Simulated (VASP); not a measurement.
Here is a VASP 6.6.1 calculation.

The input INCAR:

```
  PREC = Accurate
  ENCUT = 520
  EDIFF = 1E-6
  ISMEAR = -1
  SIGMA = 0.1
  LREAL = F
  LASPH = T
  NELM = 120
  ALGO = Normal
  ISIF = 2
  LWAVE = F
  LCHARG = F
  GGA = PE
  NBANDS = 90
  GGA_COMPAT = F
  NELMDL = -8
```

KPOINTS

```
regular mesh
0
Gamma
  2 2 1
```

File POSCAR:

```
H2W8C8N
1.0
    5.8031600000      0.0000000000      0.0000000000
   -2.9015800000      5.0256840000      0.0000000000
    0.0000000000      0.0000000000     17.2580050000
W C N H
8 8 1 2
Direct
    0.0000000000      0.0000000000      0.0579441251
   -0.0078365878      0.0089341073      0.2227430111
   -0.0000059017      0.4999916429      0.0579441251
   -0.0072040139      0.5023793776      0.2163517741
    0.5000034464      0.0000000000      0.0579441251
    0.4887207132     -0.0082973780      0.2236063786
    0.4999975447      0.4999916429      0.0579441251
    0.4786149783      0.5009268390      0.2236411451
    0.3448871737      0.1831193525      0.1326283078
    0.3081496251      0.1626843232      0.2806291921
    0.3341004332      0.6627555573      0.1308320400
    0.3212436592      0.6653024743      0.2913662384
    0.8303068054      0.1681164196      0.1399756229
    0.8174955789      0.1665842898      0.3000230907
    0.8566828939      0.6944726330      0.1376520635
    0.8132545306      0.6270191281      0.2899292241
   -0.1323326590     -0.2819317729      0.3636225624
   -0.1570021360      0.2790863890      0.3506314896
    0.0589111677     -0.2553881223      0.3771583100
```

Potentials or basis: VASP PAW PBE potentials, release 64 (W_sv, C, N, H).

The run is started by

```sh
$ cat potpaw_PBE.64/W_sv/POTCAR potpaw_PBE.64/C/POTCAR potpaw_PBE.64/N/POTCAR potpaw_PBE.64/H/POTCAR > POTCAR
$ mpirun -np 1 vasp_std > vasp.out
```

Task: Predict the band gap on the k mesh.

Result: Zero (an odd number of electrons rules out a gap without spin polarisation).

Task: Estimate the largest force.

Result: 4.969 eV/Å.

Forces in eV/Å, atoms in the order of the input:
```
W   -0.079  0.508  0.229
W   -1.903 -1.809  0.537
W   -0.440  0.074 -0.664
W    1.367 -0.899  0.908
W    0.154  0.415 -0.031
W   -0.163  1.204  0.619
W    0.643  0.408 -0.556
W    0.810 -0.042 -1.027
C   -0.461 -1.034 -0.070
C    2.110  0.884  2.437
C   -0.245  0.678  0.588
C   -0.297 -0.378 -0.939
C   -0.146 -0.083 -1.650
C    0.224  0.062 -3.225
C   -0.765 -1.686 -1.111
C   -0.493  2.000  4.521
N    0.497 -0.114 -2.196
H    0.061 -0.182  1.681
H   -0.873 -0.006 -0.051
```

Caveat: the k points lie up to 0.63 Å⁻¹ apart, too coarse for converged energies and pressures of a metal; there is no dipole correction, which matters where the two faces differ; spin-orbit coupling is left out, which moves the levels of the heavy elements; an odd number of electrons without spin polarisation forces a metal; a magnetic or distorted state may lie lower.

Run time: the PBE single point behind this (19 atoms in its input) needed 15 min of wall time on one MPI rank of Intel Xeon 8259CL. The host was shared with other jobs.
